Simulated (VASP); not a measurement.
OsF3, 4 atoms in the cell. It takes space group Pm-3m (No. 221, cubic). Conventional cell: a = 4.030 Å, b = 4.030 Å, c = 4.030 Å, α = 90.00°, β = 90.00°, γ = 90.00°. Os (site symmetry m-3m) has 6 F at 2.02 Å within 2.7 Å. Within 2.7 Å of F (site symmetry 4/mmm) lie 2 Os at 2.02 Å. 

| Quantity | Value |
| --- | --- |
| Program | VASP 6.6.1 |
| Task | single point |
| Functional | PBE |
| Potentials or basis | VASP PAW PBE potentials, release 64 (Os, F) |
| Cutoff | 520 eV |
| k mesh | 10 × 10 × 10 |
| Occupations | gaussian, width 0.05 eV |
| Spin | collinear spin |
| Starting moments | [0.15, 0.0, 0.0, 0.0] μB |
| Dipole correction | no |
| Further INCAR settings | ALGO = Normal; EDIFF = 1e-06; NBANDS = 26 |

Potentials or basis: VASP PAW PBE potentials, release 64 (Os, F).

Command:

```bash
$ cat potpaw_PBE.64/Os/POTCAR potpaw_PBE.64/F/POTCAR > POTCAR
$ mpirun -np 1 vasp_std > vasp.out
```

Hardware: 1 thread of Intel Xeon 8481C (shared host).

Q: How long does it take, and how much memory?

A: Wall time 79 s on 1 thread of Intel Xeon 8481C (shared host), peak memory 0.28 GiB. Counts: scf iterations 14, k points 56.
